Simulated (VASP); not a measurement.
# V (I4_1/amd) in VASP: relaxation of cell and atoms with r2SCAN

Aim: the relaxation of cell and atoms of V with r2SCAN.

Everything below comes from runs of VASP 6.6.1. Logs are shortened: lines on timing, memory, paths and dates and some standing lists are left out, and cuts for length are marked.

## 1. The cell of the first run

Symmetry: I4_1/amd, No. 141, tetragonal system. Conventional cell: a = 4.631 Å, b = 4.631 Å, c = 2.556 Å, α = 90.00°, β = 90.00°, γ = 90.00°. Within 3.2 Å of V (site symmetry -4m2) lie 10 V at 2.40 to 3.01 Å.

## 2. Relaxation of cell and atoms, r2SCAN

The input, POSCAR:

```
V
1.0
   -2.3152628429      2.3152628429      1.2780064224
    2.3152628429     -2.3152628429      1.2780064224
    2.3152628429      2.3152628429     -1.2780064224
V
2
Direct
    0.0000000000      0.0000000000      0.0000000000
    0.7500000000      0.2500000000      0.5000000000
```

The input, INCAR.step1:

```
SYSTEM = V
PREC = Accurate
ENCUT = 600
ISMEAR = 0
SIGMA = 0.1
LREAL = .False.
LASPH = .True.
NELM = 80
GGA = PE
ALGO = Normal
EDIFF = 1E-4
LWAVE = .True.
LCHARG = .False.
KPAR = 4
```

The input, INCAR.step2:

```
SYSTEM = V
PREC = Accurate
ENCUT = 600
EDIFF = 1E-6
ISMEAR = 0
SIGMA = 0.1
LREAL = .False.
LASPH = .True.
NELM = 80
ALGO = Normal
ISIF = 3
LWAVE = .False.
LCHARG = .False.
METAGGA = R2SCAN
LMIXTAU = .True.
IBRION = 2
NSW = 100
EDIFFG = -0.01
ISTART = 1
KPAR = 4
```

The input, KPOINTS:

```
regular mesh
0
Gamma
  24 24 24
  0 0 0
```

Potentials or basis: VASP PAW PBE potentials, release 64 (V_sv).

Run with:

```bash
$ cat potpaw_PBE.64/V_sv/POTCAR > POTCAR
$ cp INCAR.step1 INCAR
$ mpirun -np 4 vasp_std > vasp.out
$ cp INCAR.step2 INCAR
$ mpirun -np 4 vasp_std > vasp.out
```

OUTCAR:

```text
SYSTEM = V
   PREC = Accurate
   ENCUT = 600
   EDIFF = 1E-6
   ISMEAR = 0
   LREAL = .False.
   LASPH = .True.
   NELM = 80
   ISIF = 3
   METAGGA = R2SCAN
   IBRION = 2
   NSW = 100
   EDIFFG = -0.01
   ISTART = 1

 ion  position               nearest neighbor table
   1  0.000  0.000  0.000-   2 2.40   2 2.40   2 2.40   2 2.40
   2  0.750  0.250  0.500-   1 2.40   1 2.40   1 2.40   1 2.40

  LATTYP: Found a body centered tetragonal cell.
 ALAT       =     4.6305256858
 C/A-ratio  =     0.5519919375

  Lattice vectors:

 A1 = (  -2.3152628429,   2.3152628429,   1.2780064224)
 A2 = (   2.3152628429,  -2.3152628429,   1.2780064224)
 A3 = (   2.3152628429,   2.3152628429,  -1.2780064224)

Analysis of symmetry for initial positions (statically):
=====================================================================
 Subroutine PRICEL returns:
 Original cell was already a primitive cell.

 Routine SETGRP: Setting up the symmetry group for a
 body centered tetragonal supercell.

 Subroutine GETGRP returns: Found 16 space group operations
 (whereof  8 operations were pure point group operations)
 out of a pool of 16 trial point group operations.

The static configuration has the point symmetry D_2d.
 The point group associated with its full space group is D_4h.

Analysis of symmetry for dynamics (positions and initial velocities):
=====================================================================
 Subroutine PRICEL returns:
 Original cell was already a primitive cell.

 Routine SETGRP: Setting up the symmetry group for a
 body centered tetragonal supercell.

 Subroutine GETGRP returns: Found 16 space group operations
 (whereof  8 operations were pure point group operations)
 out of a pool of 16 trial point group operations.

The dynamic configuration has the point symmetry D_2d.
 The point group associated with its full space group is D_4h.

 Subroutine INISYM returns: Found 16 space group operations
 (whereof  8 operations are pure point group operations),
 and found     1 'primitive' translations

----------------------------------------------------------------------------------------

                                     Primitive cell

  volume of cell :      27.4027

[... 95 lines left out ...]
   ISYM   =      2    0-nonsym 1-usesym 2-fastsym
   POTIM  = 0.5000    time-step for ionic-motion
   TEBEG  =    0.0;   TEEND  =   0.0 temperature during run
   PSTRESS=    0.0 pullay stress
   NELECT =      26.0000    total number of electrons
   NUPDOWN=      -1.0000    fix difference up-down
   EMIN   =  10.00;   EMAX   =-10.00  energy-range for DOS
   EFERMI =   0.00;   METHOD = LEGACY
   ISMEAR =     0;   SIGMA  =   0.10  broadening in eV -4-tet -1-fermi 0-gaus
   EFERMI_NEDOS =   21; number of points for ismear=-14 and -15
   IALGO  =     38    algorithm
   IMIX   =      4    mixing-type and parameters
     AMIX     =   0.40;   BMIX     =  1.00
     AMIX_MAG =   1.60;   BMIX_MAG =  1.00
  volume/ion in A,a.u.               =      13.70        92.46
  Fermi-wavevector in a.u.,A,eV,Ry     =   1.608674  3.039953 35.209597  2.587832
  Thomas-Fermi vector in A             =   2.704506
   LORBIT       =      0    0 simple, 1 ext, 2 COOP (PROOUT), +10 PAW based schemes
   METAGGA = R2SCAN    functional components
   LHFCALC =     F    Hartree Fock is set to
   AEXX    =    0.0000 exact exchange contribution
   IVDW    =     0    specifies the selected vdW correction
   LEPSILON=     F    determine dielectric tensor
   LRPA    =     F    only Hartree local field effects (RPA)
 conjugate gradient relaxation of ions
 non-spin polarized calculation
 Gauss-broadening in eV      SIGMA  =   0.10
  energy-cutoff  :      600.00
  volume of cell :       27.40
 maximum number of plane-waves:       941
   NGX = 15   NGY = 15   NGZ = 15

--------------------------------------- Ionic step        1  -------------------------------------------

 number of electron      26.0000001 magnetization

 Free energy of the ion-electron system (eV)
  ---------------------------------------------------
  ext. energy  EPLUGINS =         0.00000000
  ---------------------------------------------------
  free energy    TOTEN  =       -27.36216436 eV

  energy without entropy =      -27.35199773  energy(sigma->0) =      -27.35708104

------------------------ aborting loop because EDIFF is reached ----------------------------------------

  FORCE on cell =-STRESS in cart. coord.  units (eV):
  Direction    XX          YY          ZZ          XY          YZ          ZX
  --------------------------------------------------------------------------------------
  -------------------------------------------------------------------------------------
  Total        0.2233418      0.2233418      0.1619615      0.0000000      0.0000000      0.0000000
  in kB       13.0583072     13.0583072      9.4695387      0.0000000      0.0000000      0.0000000
  external PRESSURE =      11.8620511 kB  Pullay stress =       0.0000000 kB
[... 167 lines left out ...]
--------------------------------------- Ionic step        6  -------------------------------------------

 number of electron      25.9999996 magnetization

 Free energy of the ion-electron system (eV)
  ---------------------------------------------------
  ext. energy  EPLUGINS =         0.00000000
  ---------------------------------------------------
  free energy    TOTEN  =       -27.36296001 eV

  energy without entropy =      -27.35271363  energy(sigma->0) =      -27.35783682

 E-fermi :   9.7045     XC(G=0): -13.8144

 val. band max:        9.7026163578   @ k =  -0.2917  -0.4167   0.0417
 cond. band min:       9.7070294565   @ k =   0.2917   0.2917   0.0833
 fundamental gap:      0.0044130987
 Fermi energy:         9.7044731385

 k-point     1 :       0.0000    0.0000    0.0000
  band No.  band energies     occupation
      1     -56.8789      2.00000
      2     -56.4587      2.00000
      3     -29.9372      2.00000
      4     -29.9372      2.00000
      5     -28.9945      2.00000
      6     -28.9808      2.00000
[... 457 lines left out ...]
      4     -29.8475      2.00000
      5     -29.7440      2.00000
      6     -29.3491      2.00000
[... 9 lines left out ...]
     16      12.1330      0.00000
     17      12.6863      0.00000

 [... further k-points ...]

------------------------ aborting loop because EDIFF is reached ----------------------------------------

  FORCE on cell =-STRESS in cart. coord.  units (eV):
  Direction    XX          YY          ZZ          XY          YZ          ZX
  --------------------------------------------------------------------------------------
  -------------------------------------------------------------------------------------
  Total        0.0098815      0.0098815     -0.0154739      0.0000000      0.0000000      0.0000000
  in kB        0.5736680      0.5736680     -0.8983286      0.0000000      0.0000000      0.0000000
  external PRESSURE =       0.0830025 kB  Pullay stress =       0.0000000 kB
[... 17 lines left out ...]
  FREE ENERGIE OF THE ION-ELECTRON SYSTEM (eV)
  ---------------------------------------------------
  free  energy   TOTEN  =       -27.3629600063 eV

  energy  without entropy=      -27.3527136280  energy(sigma->0) =      -27.35783682

 reached required accuracy - stopping structural energy minimisation
```

Run time: 46 min. Hardware: 4 MPI ranks of AMD EPYC 7R43 (Zen 3), shared host; peak memory 0.56 GiB.

What came out:

| Quantity | Value |
| --- | --- |
| Free energy | -27.3630 eV |
| Relaxed volume | 13.80 Å³/atom |
| Relaxed cell | a = 3.525 Å, b = 3.525 Å, c = 3.525 Å, α = 97.57°, β = 97.57°, γ = 137.44° |
| Space group after relaxing (to 0.1 Å) | I4_1/amd (No. 141) |
| Energy gained by relaxing | 0.4 meV/atom |
| Ionic steps | 6 |
| Pressure after relaxing | 0.0 GPa |
| Band gap on the k mesh | zero (bands 13 and 14 overlap by 1.19 eV) |

Stress tensor (GPa, compression positive):
```
 0.06  0.00  0.00
 0.00  0.06  0.00
 0.00  0.00 -0.09
```

The path:
```tsv
step	energy change (eV)	largest force (eV/Å)	pressure (GPa)	volume (Å³)
1	0.0000	0.0000	1.19	27.40
2	0.0000	0.0000	-1.23	27.81
3	-0.0008	0.0000	-0.11	27.60
4	-0.0008	0.0000	0.06	27.59
5	-0.0008	0.0000	-0.01	27.60
6	-0.0008	0.0000	0.01	27.60
```

Final structure:
```
V
1.0
    -2.32238    2.32238    1.27923
     2.32238   -2.32238    1.27923
     2.32238    2.32238   -1.27923
V
2
Direct
  0.00000 0.00000 0.00000
  0.75000 0.25000 0.50000
```

Levels at points of the mesh, in eV from the Fermi level:
```csv
k point,band 9,band 10,band 11,band 12,band 13,band 14,band 15,band 16,band 17
"(0.00, 0.00, 0.00)",-7.18,-3.81,-2.11,-1.52,-0.82,2.19,2.19,2.24,2.24
"(0.50, 0.00, 0.00)",-3.22,-3.04,-1.82,-1.10,0.61,0.78,0.93,2.40,3.14
"(0.50, 0.50, 0.00)",-3.90,-3.90,-1.42,-1.42,-0.30,-0.30,1.78,1.78,2.94
"(0.50, 0.50, 0.50)",-2.97,-2.97,-0.85,-0.85,-0.10,-0.10,1.84,1.84,2.53
```

Caveat: the PAW data sets were made with another functional, which shifts forces and pressure a little.
